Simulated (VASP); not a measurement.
Crystal: Fe.

```xyz
2
Lattice="0.0000 2.4383 2.4383 2.4383 0.0000 2.4383 2.4383 2.4383 0.0000" Properties=species:S:1:pos:R:3 pbc="T T T"
Fe    0.6096    0.6096    0.6096
Fe    4.2671    4.2671    4.2671
```

This cell differs from its parent crystal: volume scaled by 0.96.

Base run:

```yaml
Program: VASP 6.6.1
Functional: BLYP
Potentials_or_basis: VASP PAW PBE potentials, release 64 (Fe)
Cutoff: 520 eV
k_mesh: 12 × 12 × 12
Occupations: fermi-dirac, width 0.1 eV
Spin: no spin polarisation
```

Its results: band gap on the k mesh zero (band 8 reaches 4.32 eV, above the bottom of band 9 at 3.64 eV); pressure 5.0 GPa.

**Question.** The run is repeated on the same cell with these changes: potentials or basis from VASP PAW PBE potentials, release 64 (Fe) to VASP PAW PBE potentials, release 64 (Fe_sv); cutoff from 520 eV to 600 eV; further incar settings from ALGO = Normal; EDIFF = 1e-06; NBANDS = 15 to ALGO = Normal; EDIFF = 1e-06; NBANDS = 23; valence electrons from 16 to 32. What comes out?

**Answer.** Band gap on the k mesh zero (band 16 reaches 9.23 eV, above the bottom of band 17 at 8.56 eV); pressure 3.9 GPa.

Caveats: the PAW data sets were made with another functional, which shifts forces and pressure a little; the run has no spin polarisation.

Of two timed runs behind this (BLYP single point; inputs of 2 atoms), the shorter needed 39 s of wall time and the longer 61 s, on one MPI rank of AMD EPYC 9R45 (Zen 5) or Intel Xeon Platinum 8259CL (Skylake/Cascade Lake). Launch command: `mpirun -np 1 vasp_std > vasp.out`. The hosts were shared, so the times are rough.
